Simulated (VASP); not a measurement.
Input of a VASP 6.6.1 run:

Contents of INCAR:

```
  PREC = Accurate
  ENCUT = 600
  EDIFF = 1E-6
  ISMEAR = 0
  SIGMA = 0.01
  LREAL = F
  LASPH = T
  NELM = 120
  ALGO = Normal
  ISIF = 2
  LWAVE = F
  LCHARG = F
  GGA = PS
  NBANDS = 16
  GGA_COMPAT = F
```

KPOINTS

```
Automatic mesh
0
Gamma
  4 4 4
```

POSCAR

```
CuI
1.0
    0.0000000000      3.0120429050      3.0120429050
    3.0120429050      0.0000000000      3.0120429050
    3.0120429050      3.0120429050      0.0000000000
Cu I
1 1
Direct
    0.2500000000      0.2500000000      0.2500000000
    0.0000000000      0.0000000000      0.0000000000
```

Potentials or basis: VASP PAW PBE potentials, release 64 (Cu, I).

Command:

```console
$ cat potpaw_PBE.64/Cu/POTCAR potpaw_PBE.64/I/POTCAR > POTCAR
$ mpirun -np 1 vasp_std > vasp.out
```

Problem. Estimate the band gap on the k mesh.

Solution. 1.07 eV.

Problem. Predict the pressure.

Solution. -1.2 GPa.

Caveat: the k points lie up to 0.45 Å⁻¹ apart; the PAW data sets were made with another functional, which shifts forces and pressure a little; spin-orbit coupling is left out, which moves the levels of the heavy elements. Expect the measured gap to be larger: semilocal functionals such as PBEsol lack the derivative discontinuity.

The PBEsol single point behind this (2 atoms in its input) took 12 s (wall time) on one MPI rank of Intel Xeon 8259CL. The host was shared, so the time is rough.
